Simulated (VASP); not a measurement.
Write the native input for VASP 6.6.1 that does the following.

```yaml
Task: relaxation of cell and atoms
Functional: PBE
Potentials_or_basis: VASP PAW PBE potentials, release 64 (Li_sv, Ge_d, N)
Cutoff: 600 eV
k_mesh: 5 × 5 × 2
Occupations: gaussian, width 0.2 eV
Spin: no spin polarisation
Dipole_correction: no
Further_INCAR_settings: ALGO = Normal; EDIFF = 1e-07; IBRION = 2; EDIFFG = -0.08; NSW = 36; ISIF = 3
```

The structure of Li3Ge4N lies in POSCAR:

```
Li3Ge4N
1.0
    3.8500000000      0.0000000000      0.0000000000
   -1.9250000000      3.3341978000      0.0000000000
    0.0000000000      0.0000000000      9.8000000000
Li Ge N
3 4 1
Direct
    0.0000000000      0.0000000000      0.1950000000
    0.3333333300      0.6666666700      0.0000000000
    0.6666666700      0.3333333300      0.0000000000
    0.0000000000      0.0000000000      0.7700000000
    0.3333333300      0.6666666700      0.3300000000
    0.6666666700      0.3333333300      0.4100000000
    0.6666666700      0.3333333300      0.6600000000
    0.0000000000      0.0000000000      0.0000000000
```

These files were run (other wordings do the same):

INCAR

```
SYSTEM = Li3Ge4N
  ALGO = Normal
  EDIFF = 1E-7
  EDIFFG = -0.08
  ENCUT = 600
  GGA = PE
  IBRION = 2
  ISIF = 3
  ISMEAR = 0
  LASPH = .TRUE.
  LCHARG = .FALSE.
  LREAL = .FALSE.
  LWAVE = .FALSE.
  NELM = 100
  NSW = 36
  PREC = Accurate
  SIGMA = 0.2
```

KPOINTS

```
k-points
0
G
  5 5 2
  0 0 0
```

Potentials or basis: VASP PAW PBE potentials, release 64 (Li_sv, Ge_d, N).

Launch:

```bash
$ cat potpaw_PBE.64/Li_sv/POTCAR potpaw_PBE.64/Ge_d/POTCAR potpaw_PBE.64/N/POTCAR > POTCAR
$ mpirun -np 1 vasp_std > vasp.out
```

It gave:

```yaml
Relaxed_volume: 16.62 Å³/atom
Relaxed_cell: a = 3.969 Å, b = 3.969 Å, c = 9.745 Å, α = 90.00°, β = 90.00°, γ = 120.00°
Space_group_after_relaxing_to_0.1_Å: P3m1 (No. 156)
Energy_gained_by_relaxing: 123.6 meV/atom
Ionic_steps: 27
Pressure_after_relaxing: -0.2 GPa
Largest_force_after_relaxing: 0.080 eV/Å
Band_gap_on_the_k_mesh: 0.30 eV
```

Caveat: the cutoff is under 1.25 times the usual one of these potentials, so pressure, stress and relaxed cells hold a basis-set (Pulay) error; the relaxation stopped at a loose force limit of 0.08 eV/Å, so its end isn't a converged minimum.

Wall time 29 min on 1 thread of Intel(R) Xeon(R) Platinum 8259CL CPU @ 2.50GHz (Skylake/Cascade Lake) (shared host), peak memory 0.31 GiB.
